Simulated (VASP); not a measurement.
# MgO in VASP: single point with PBE+D3(BJ)

Aim: the single point of MgO with PBE+D3(BJ).

All numbers are computed with VASP 6.6.1; they aren't measurements. Logs are shortened: lines on timing, memory, paths and dates and some standing lists are left out, and cuts for length are marked.

**1. The cell of the first run**

The cell holds a slab with vacuum, 4 atoms: a = 3.295 Å, b = 3.295 Å, c = 17.500 Å, α = 90.00°, β = 90.00°, γ = 120.00°.

**2. Single point, PBE+D3(BJ) (layers slid over each other)**

File INCAR:

```
PREC     = Accurate       # precision mode
ENCUT    = 520            # plane-wave cutoff, eV
EDIFF    = 1E-6           # SCF threshold, eV
ISMEAR   = 0              # smearing method
SIGMA    = 0.05           # smearing width, eV
LREAL    = F              # projectors in reciprocal space
LASPH    = T              # aspherical terms in the spheres
NELM     = 120            # most SCF steps
ALGO     = Normal         # electronic algorithm
ISIF     = 2              # what is computed and relaxed
LWAVE    = F              # write WAVECAR
LCHARG   = F              # write CHGCAR
LDIPOL   = T            
IDIPOL   = 3            
DIPOL    = 0.5 0.5 0.371
GGA      = PE             # functional
IVDW     = 12             # dispersion correction
NBANDS   = 16             # bands
GGA_COMPAT= F            
NELMDL   = -8
```

File KPOINTS:

```
Automatic mesh
0
Gamma
  9 9 1
```

File POSCAR:

```
MgO
1.0
    3.2945171183      0.0000000000      0.0000000000
   -1.6472585592      2.8531355176      0.0000000000
    0.0000000000      0.0000000000     17.5000000000
Mg O
2 2
Direct
    0.3333333333      0.6666666667      0.2571428571
    0.3333333333      1.1666666667      0.4857142857
    0.6666666667      0.3333333333      0.2571428571
    0.6666666667      0.8333333333      0.4857142857
```

Potentials or basis: VASP PAW PBE potentials, release 64 (Mg, O).

The run is started by

```
> cat potpaw_PBE.64/Mg/POTCAR potpaw_PBE.64/O/POTCAR > POTCAR
> mpirun -np 1 vasp_std > vasp.out
```

OUTCAR:

```text
PREC = Accurate
   ENCUT = 520
   EDIFF = 1E-6
   ISMEAR = 0
   LREAL = F
   LASPH = T
   NELM = 120
   ISIF = 2
   GGA = PE
   IVDW = 12
   NELMDL = -8
 IVDW          = 12

 ion  position               nearest neighbor table
   1  0.333  0.667  0.257-   3 1.90   3 1.90   3 1.90
   2  0.333  0.167  0.486-   4 1.90   4 1.90   4 1.90
   3  0.667  0.333  0.257-   1 1.90   1 1.90   1 1.90
   4  0.667  0.833  0.486-   2 1.90   2 1.90   2 1.90

  LATTYP: Found a hexagonal cell.
 ALAT       =     3.2945171183
 C/A-ratio  =     5.3118558416

  Lattice vectors:

 A1 = (   3.2945171183,   0.0000000000,   0.0000000000)
 A2 = (  -1.6472585592,   2.8531355176,   0.0000000000)
 A3 = (   0.0000000000,   0.0000000000,  17.5000000000)

Analysis of symmetry for initial positions (statically):
=====================================================================
 Subroutine PRICEL returns:
 Original cell was already a primitive cell.

 Routine SETGRP: Setting up the symmetry group for a
 hexagonal supercell.

 Subroutine GETGRP returns: Found  4 space group operations
 (whereof  2 operations were pure point group operations)
 out of a pool of 24 trial point group operations.

The static configuration has the point symmetry C_1h.
 The point group associated with its full space group is C_2v.

Analysis of symmetry for dynamics (positions and initial velocities):
=====================================================================
 Subroutine PRICEL returns:
 Original cell was already a primitive cell.

 Routine SETGRP: Setting up the symmetry group for a
 hexagonal supercell.

 Subroutine GETGRP returns: Found  4 space group operations
 (whereof  2 operations were pure point group operations)
 out of a pool of 24 trial point group operations.

The dynamic configuration has the point symmetry C_1h.
 The point group associated with its full space group is C_2v.

 Subroutine INISYM returns: Found  4 space group operations
 (whereof  2 operations are pure point group operations),
 and found     1 'primitive' translations

----------------------------------------------------------------------------------------

                                     Primitive cell

  volume of cell :     164.4948

  direct lattice vectors                    reciprocal lattice vectors
     3.294517118  0.000000000  0.000000000     0.303534620  0.175245794  0.000000000
[... 98 lines left out ...]
   TEBEG  =    0.0;   TEEND  =   0.0 temperature during run
   PSTRESS=    0.0 pullay stress
   NELECT =      16.0000    total number of electrons
   NUPDOWN=      -1.0000    fix difference up-down
   EMIN   =  10.00;   EMAX   =-10.00  energy-range for DOS
   EFERMI =   0.00;   METHOD = LEGACY
   ISMEAR =     0;   SIGMA  =   0.05  broadening in eV -4-tet -1-fermi 0-gaus
   EFERMI_NEDOS =   21; number of points for ismear=-14 and -15
   IALGO  =     38    algorithm
   IMIX   =      4    mixing-type and parameters
     AMIX     =   0.40;   BMIX     =  1.00
     AMIX_MAG =   1.60;   BMIX_MAG =  1.00
  volume/ion in A,a.u.               =      41.12       277.52
  Fermi-wavevector in a.u.,A,eV,Ry     =   0.752889  1.422753  7.712344  0.566841
  Thomas-Fermi vector in A             =   1.850203
   LORBIT       =      0    0 simple, 1 ext, 2 COOP (PROOUT), +10 PAW based schemes
   GGA     = PE    functional components
   LHFCALC =     F    Hartree Fock is set to
   AEXX    =    0.0000 exact exchange contribution
   IVDW    =    12    specifies the selected vdW correction
   LEPSILON=     F    determine dielectric tensor
   LRPA    =     F    only Hartree local field effects (RPA)
 non-spin polarized calculation
 Gauss-broadening in eV      SIGMA  =   0.05
  energy-cutoff  :      520.00
  volume of cell :      164.49
 maximum number of plane-waves:      4470
 NGX is ok and might be reduce to    28
   NGX = 13   NGY = 13   NGZ = 65

 dipolmoment           0.000000      0.000000      0.000337 electrons x Angstroem

 number of electron      15.9999995 magnetization

 dipolmoment           0.000000      0.000000     -0.000000 electrons x Angstroem

 Free energy of the ion-electron system (eV)
  ---------------------------------------------------
  ext. energy  EPLUGINS =         0.00000000
  ---------------------------------------------------
  free energy    TOTEN  =       -21.99145645 eV

  energy without entropy =      -21.99145645  energy(sigma->0) =      -21.99145645

 E-fermi :  -3.3984     XC(G=0):  -3.8249

 val. band max:       -3.6360995787   @ k =   0.3333   0.3333   0.0000
 cond. band min:      -0.6530847983   @ k =   0.0000   0.0000   0.0000
 fundamental gap:      2.9830147804
 Fermi energy:        -3.3984452055

 k-point     1 :       0.0000    0.0000    0.0000
  band No.  band energies     occupation
      1     -19.0228      2.00000
      2     -19.0040      2.00000
      3      -4.8976      2.00000
      4      -4.3741      2.00000
      5      -3.9952      2.00000
      6      -3.9950      2.00000
[... 433 lines left out ...]
      3      -5.6656      2.00000
      4      -5.6399      2.00000
      5      -4.8110      2.00000
      6      -4.7929      2.00000
[... 8 lines left out ...]
     15       6.3248      0.00000
     16       6.7979      0.00000

 [... further k-points ...]

------------------------ aborting loop because EDIFF is reached ----------------------------------------

 vacuum level on the upper side and lower side of the slab       (xc-potential included)        -0.082        -0.081

 Edisp (eV)   -0.43091

 E8    (eV) :    -0.1742

  FORCE on cell =-STRESS in cart. coord.  units (eV):
  Direction    XX          YY          ZZ          XY          YZ          ZX
  --------------------------------------------------------------------------------------
  -------------------------------------------------------------------------------------
  Total      -0.16054    -0.06008    -0.52775    -0.08700     0.00000     0.00000
  in kB      -1.56369    -0.58522    -5.14024    -0.84738     0.00000     0.00000
  external pressure =       -2.43 kB  Pullay stress =        0.00 kB

 VOLUME and BASIS-vectors are now :
 -----------------------------------------------------------------------------
  energy-cutoff  :      520.00
  volume of cell :      164.49
      direct lattice vectors                 reciprocal lattice vectors
     3.294517118  0.000000000  0.000000000     0.303534620  0.175245794  0.000000000
    -1.647258559  2.853135518  0.000000000     0.000000000  0.350491589  0.000000000
     0.000000000  0.000000000 17.500000000     0.000000000  0.000000000  0.057142857

 POSITION                                       TOTAL-FORCE (eV/Angst)
 -----------------------------------------------------------------------------------
     -0.00000      1.90209      4.50000         0.014051      0.008112      0.116844
      0.82363      0.47552      8.50000         0.014051      0.008112     -0.116844
      1.64726      0.95105      4.50000        -0.014051     -0.008112      0.002791
      0.82363      2.37761      8.50000        -0.014051     -0.008112     -0.002791
 -----------------------------------------------------------------------------------
    total drift:                               -0.000095     -0.000054     -0.000008

  FREE ENERGIE OF THE ION-ELECTRON SYSTEM (eV)
  ---------------------------------------------------
  free  energy   TOTEN  =       -22.4223638398 eV

  energy  without entropy=      -22.4223638398  energy(sigma->0) =      -22.42236384

 vacuum level on the upper side and lower side of the slab         1.795         1.798
```

It took 1.8 min on 1 thread of Intel Xeon 8481C, shared host; peak memory 0.34 GiB.

What came out:

- Free energy: -22.4224 eV
- Largest force: 0.118 eV/Å
- Band gap on the k mesh: 2.98 eV (least direct gap 3.33 eV)
- Dispersion energy per atom: -0.108 eV

Forces on the atoms (eV/Å):
```
Mg   0.014  0.008  0.117
Mg   0.014  0.008 -0.117
O   -0.014 -0.008  0.003
O   -0.014 -0.008 -0.003
```

Caveat: the cell differs from its parent crystal (layers slid over each other).
